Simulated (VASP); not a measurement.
Write the native input for VASP 6.6.1 that does the following.

```yaml
Task: single point
Functional: PBE
Dispersion: D3(BJ)
Potentials_or_basis: VASP PAW PBE potentials, release 64 (B, N)
Cutoff: 600 eV
k_mesh: 12 × 12 × 6
Occupations: gaussian, width 0.02 eV
Spin: no spin polarisation
Dipole_correction: no
Further_INCAR_settings: ALGO = Normal; EDIFF = 1e-06; NBANDS = 16
```

The structure of BN lies in POSCAR:

```
BN
1.0
    2.5360000000      0.0000000000      0.0000000000
   -1.2680000000      2.1962404200      0.0000000000
    0.0000000000      0.0000000000      4.2619850000
B N
2 2
Direct
    0.6666666667      0.3333333333      0.0000000000
    0.3333333333      0.6666666667      0.5000000000
    0.6666666667      0.3333333333      0.3750000000
    0.3333333333      0.6666666667      0.8750000000
```

These files were run (other wordings do the same):

INCAR

```
SYSTEM = BN
ALGO = Normal ; EDIFF = 1E-6
ENCUT = 600 ; GGA = PE
GGA_COMPAT = .FALSE. ; ISIF = 2
ISMEAR = 0 ; IVDW = 12
LASPH = .TRUE. ; LCHARG = .TRUE.
LELF = .TRUE. ; LREAL = .FALSE.
LVHAR = .TRUE. ; LWAVE = .FALSE.
NBANDS = 16 ; NELM = 120
PREC = Accurate ; SIGMA = 0.02
```

KPOINTS

```
k-points
0
G
  12 12 6
  0 0 0
```

Potentials or basis: VASP PAW PBE potentials, release 64 (B, N).

The run is started by

```console
$ cat potpaw_PBE.64/B/POTCAR potpaw_PBE.64/N/POTCAR > POTCAR
$ mpirun -np 1 vasp_std > vasp.out
```

Results of the run:

The pressure is -3.4 GPa and the largest force is 0.044 eV/Å. The band gap on the k mesh is 5.17 eV (least direct gap 8.05 eV) and the dispersion energy per atom is -0.208 eV.

Caveat: three body term missing; the stress differs along the axes, from -14 to 2 GPa.

It took 25 s on 1 thread of Intel Xeon 8481C, on a shared host, peak memory 0.17 GiB.
